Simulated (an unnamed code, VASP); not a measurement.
## Rb2MgGaC6N6 in VASP and in the unnamed code

The input INCAR:

```
SYSTEM = Rb2MgGaC6N6
PREC = Accurate ; ENCUT = 520
EDIFF = 1E-6 ; ISMEAR = 0
SIGMA = 0.1 ; LREAL = Auto
LASPH = .TRUE. ; NELM = 150
ALGO = Normal ; ISIF = 2
LWAVE = .FALSE. ; LCHARG = .FALSE.
ISPIN = 2 ; MAGMOM = 0 0 0 0 1 1 1 1 1 1 1 1 1 1 1 1
LORBIT = 11 ; GGA = PE
NBANDS = 62
```

Contents of KPOINTS:

```
regular mesh
0
G
  4 4 4
  0 0 0
```

Contents of POSCAR:

```
Rb2MgGaC6N6
1.0
    0.0000000000      5.1410000000      5.1410000000
    5.1410000000      0.0000000000      5.1410000000
    5.1410000000      5.1410000000      0.0000000000
Rb Mg Ga C N
2 1 1 6 6
Direct
    0.2500000000      0.2500000000      0.2500000000
    0.7500000000      0.7500000000      0.7500000000
    0.5000000000      0.5000000000      0.5000000000
    0.0000000000      0.0000000000      0.0000000000
    0.8156000800      0.1843999200      0.1843999200
    0.1843999200      0.8156000800      0.1843999200
    0.1843999200      0.1843999200      0.8156000800
    0.1843999200      0.8156000800      0.8156000800
    0.8156000800      0.1843999200      0.8156000800
    0.8156000800      0.8156000800      0.1843999200
    0.7018089900      0.2981910100      0.2981910100
    0.2981910100      0.7018089900      0.2981910100
    0.2981910100      0.2981910100      0.7018089900
    0.2981910100      0.7018089900      0.7018089900
    0.7018089900      0.2981910100      0.7018089900
    0.7018089900      0.7018089900      0.2981910100
```

Input for the unnamed code:

```yaml
crystal:
  lattice:
    - [0.0, 5.141, 5.141]
    - [5.141, 0.0, 5.141]
    - [5.141, 5.141, 0.0]
  atoms:
    - { symbol: Rb, position: [0.25, 0.25, 0.25] }
    - { symbol: Rb, position: [0.75, 0.75, 0.75] }
    - { symbol: Mg, position: [0.5, 0.5, 0.5] }
    - { symbol: Ga, position: [0.0, 0.0, 0.0] }
    - { symbol: C, position: [0.81560008, 0.18439992, 0.18439992], spin: 1.0 }
    - { symbol: C, position: [0.18439992, 0.81560008, 0.18439992], spin: 1.0 }
    - { symbol: C, position: [0.18439992, 0.18439992, 0.81560008], spin: 1.0 }
    - { symbol: C, position: [0.18439992, 0.81560008, 0.81560008], spin: 1.0 }
    - { symbol: C, position: [0.81560008, 0.18439992, 0.81560008], spin: 1.0 }
    - { symbol: C, position: [0.81560008, 0.81560008, 0.18439992], spin: 1.0 }
    - { symbol: "N", position: [0.70180899, 0.29819101, 0.29819101], spin: 1.0 }
    - { symbol: "N", position: [0.29819101, 0.70180899, 0.29819101], spin: 1.0 }
    - { symbol: "N", position: [0.29819101, 0.29819101, 0.70180899], spin: 1.0 }
    - { symbol: "N", position: [0.29819101, 0.70180899, 0.70180899], spin: 1.0 }
    - { symbol: "N", position: [0.70180899, 0.29819101, 0.70180899], spin: 1.0 }
    - { symbol: "N", position: [0.70180899, 0.70180899, 0.29819101], spin: 1.0 }
basis:
  ecutwfc: 420
kpoints:
  mp_grid: { grid: [4, 4, 4] }
hamiltonian:
  xc: pbe
scf:
  occupations: { method: gaussian, width: 0.1 }
  lower_state_search: "off"
output:
  forces: true
  stress: true
  eigenvalues: true
  populations: true
magnetization:
  spin_polarized: true
```

Alike in both runs: task single point; functional PBE; k mesh 4 × 4 × 4; occupations gaussian, width 0.1 eV; collinear spin.

|  | VASP | unnamed code |
| --- | --- | --- |
| version | VASP 6.6.1 | unnamed code |
| potentials or method | VASP PAW PBE potentials, release 64 (Rb_sv, Mg, Ga_d, C, N) | scalar-relativistic, plane waves, PAW |
| plane-wave cutoff (eV) | 520 | 420 |
| valence electrons in the cell | 87 | 95 |

The unnamed code gave:

```
gap on the k mesh at the Fermi level (eV) : none
pressure (GPa)                            : 12.1
rms of the force components (eV/Å)        : 0.990
net moment per atom (μB)                  : 0.00
```

Which values does VASP return?

gap on the k mesh at the Fermi level (eV): none; pressure (GPa): 12.4; rms of the force components (eV/Å): 0.889; net moment per atom (μB): 0.00.

Atom by atom the forces differ by 0.211 eV/Å (rms over components). A gap of «none» marks a metal or a gap that the smearing closes. VASP's potentials hold 87 valence electrons a cell and the unnamed code's 95, so a difference there can come from the potentials and not from the codes. The unnamed code's warnings: seeded moment not kept.

Noted on VASP's run: the standard files for N, O and F lose accuracy on very short bonds.

How long it took:

|  | VASP | unnamed code |
| --- | --- | --- |
| wall time | not given | 12 s |
| run on | 1 core | 1 thread |
| processor | Intel Xeon Platinum 8488C (Sapphire Rapids) | AMD EPYC 9R45 (Zen 5) |
| launch command | `mpirun -np 1 vasp_std > vasp.out` | `dft run input.yaml --threads 1 --pin off --max-ram 2560MiB --backend cpu --events-out ev --progress --plain --runs-dir out` |

Each run was timed once on a host shared with other jobs, which can slow it. A run may also have computed things that aren't shown. The unnamed code was a development build. These times show the scale of the cost.
